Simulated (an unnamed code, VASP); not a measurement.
# One calculation of WF3, two programs

The input INCAR:

```
SYSTEM = WF3
PREC = Accurate
ENCUT = 600
EDIFF = 1E-6
ISMEAR = 0
SIGMA = 0.1
LREAL = .FALSE.
LASPH = .TRUE.
NELM = 150
ALGO = Normal
ISIF = 3
LWAVE = .FALSE.
LCHARG = .FALSE.
ISPIN = 2
MAGMOM = 1.62 0.1 0.1 0.1
LORBIT = 11
LMAXMIX = 4
GGA = PE
IBRION = 2
NSW = 90
EDIFFG = -0.04
```

Contents of KPOINTS:

```
regular mesh
0
G
  4 4 4
  0 0 0
```

The input POSCAR:

```
WF3
1.0
    3.7922857600      0.0000000000      0.0000000000
    0.0000000000      3.7922857600      0.0000000000
    0.0000000000      0.0000000000      4.2650082500
W F
1 3
Direct
    0.5000000000      0.5000000000      0.9482579100
    0.5000000000      0.5000000000      0.5385002300
    0.5000000000      0.0000000000      0.0070267400
    0.0000000000      0.5000000000      0.0070267400
```

Input for the unnamed code:

```yaml
crystal:
  lattice:
    - [3.79228576, 0.0, 0.0]
    - [0.0, 3.79228576, 0.0]
    - [0.0, 0.0, 4.26500825]
  atoms:
    - { symbol: W, position: [0.5, 0.5, 0.94825791] }
    - { symbol: F, position: [0.5, 0.5, 0.53850023] }
    - { symbol: F, position: [0.5, 0.0, 0.00702674] }
    - { symbol: F, position: [0.0, 0.5, 0.00702674] }
basis:
  ecutwfc: 420
kpoints:
  mp_grid: { grid: [4, 4, 4] }
hamiltonian:
  xc: pbe
scf:
  occupations: { method: gaussian, width: 0.1 }
  lower_state_search: "off"
output:
  forces: true
  stress: true
  eigenvalues: true
  populations: true
magnetization:
  spin_polarized: true
relax:
  adjacent_minimum: "off"
  f_tol: 0.04
  max_steps: 70
  cell: { stress_tol: 0.4 }
```

Alike in both runs: task relaxation of cell and atoms; functional PBE; k mesh 4 × 4 × 4; occupations gaussian, width 0.1 eV; collinear spin.

|  | VASP | unnamed code |
| --- | --- | --- |
| version | VASP 6.6.1 | unnamed code |
| potentials or method | VASP PAW PBE potentials, release 64 (W_sv, F), cutoff 600 eV | scalar-relativistic, plane waves, PAW |
| valence electrons in the cell | 35 | 35 |

```tsv
	VASP	unnamed code	unnamed code less VASP
gap on the k mesh at the Fermi level, each at its own relaxed structure (eV)	0.23	0.22	-0.014
net moment per atom (μB)	0.75	0.75	-0.001
size of the moment on the site where the two differ most (μB)	2.39	1.48	-0.915
relaxed volume (Å³/atom)	17.96	17.87	-0.085
relaxed cell length with the largest relative difference (Å)	4.157	4.149	-0.0080
```

Site moments also hang on the region over which each program counts them. The unnamed code's warnings: no starting moments.

Spin-orbit coupling is off throughout. Noted on VASP's run: the volume moved by over 15 %.

Run times:

|  | unnamed code | VASP |
| --- | --- | --- |
| wall time | 45 s | not given |
| run on | 1 thread | 1 core |
| processor | Intel Xeon Platinum 8488C (Sapphire Rapids) | AMD EPYC 9R45 (Zen 5) |
| launch command | `dft run input.yaml --threads 1 --pin off --max-ram 2560MiB --backend cpu --events-out ev --progress --plain --runs-dir out` | `mpirun -np 1 vasp_std > vasp.out` |

Each time is that of a single run on a shared host, so it is rough. The unnamed code's time covers its whole relaxation, of 8 steps. The unnamed code was a development build. These times show the scale of the cost.
